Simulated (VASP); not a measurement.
Wanted: the native input for a VASP 6.6.1 run.

```
Task                   : single point
Functional             : PBE
Potentials or basis    : VASP PAW PBE potentials, release 64 (K_sv)
Cutoff                 : 400 eV
k mesh                 : 4 × 4 × 4
Occupations            : gaussian, width 0.1 eV
Spin                   : no spin polarisation
Dipole correction      : no
Further INCAR settings : ALGO = Normal; EDIFF = 1e-06; NBANDS = 10
```

The structure of K lies in POSCAR:

```
K
1.0
    0.0000000000      5.7146830000      5.7146830000
    5.7146830000      0.0000000000      5.7146830000
    5.7146830000      5.7146830000      0.0000000000
K
1
Direct
    0.5000000000      0.5000000000      0.5000000000
```

The input as run:

INCAR

```
PREC = Accurate ; ENCUT = 400
EDIFF = 1E-6 ; ISMEAR = 0
SIGMA = 0.1 ; LREAL = False
LASPH = True ; NELM = 120
ALGO = Normal ; ISIF = 2
LWAVE = False ; LCHARG = False
GGA = PE ; NBANDS = 10
GGA_COMPAT = False
```

KPOINTS

```
regular mesh
0
Gamma
  4 4 4
```

Potentials or basis: VASP PAW PBE potentials, release 64 (K_sv).

Command:

```console
$ cat potpaw_PBE.64/K_sv/POTCAR > POTCAR
$ mpirun -np 1 vasp_std > vasp.out
```

Results of the run:

```yaml
Pressure: -0.2 GPa
Band_gap_on_the_k_mesh: zero (an odd number of electrons rules out a gap without spin polarisation)
```

Wall time 72 s on 1 thread of AMD EPYC 7R13, on a shared host, peak memory 0.34 GiB.
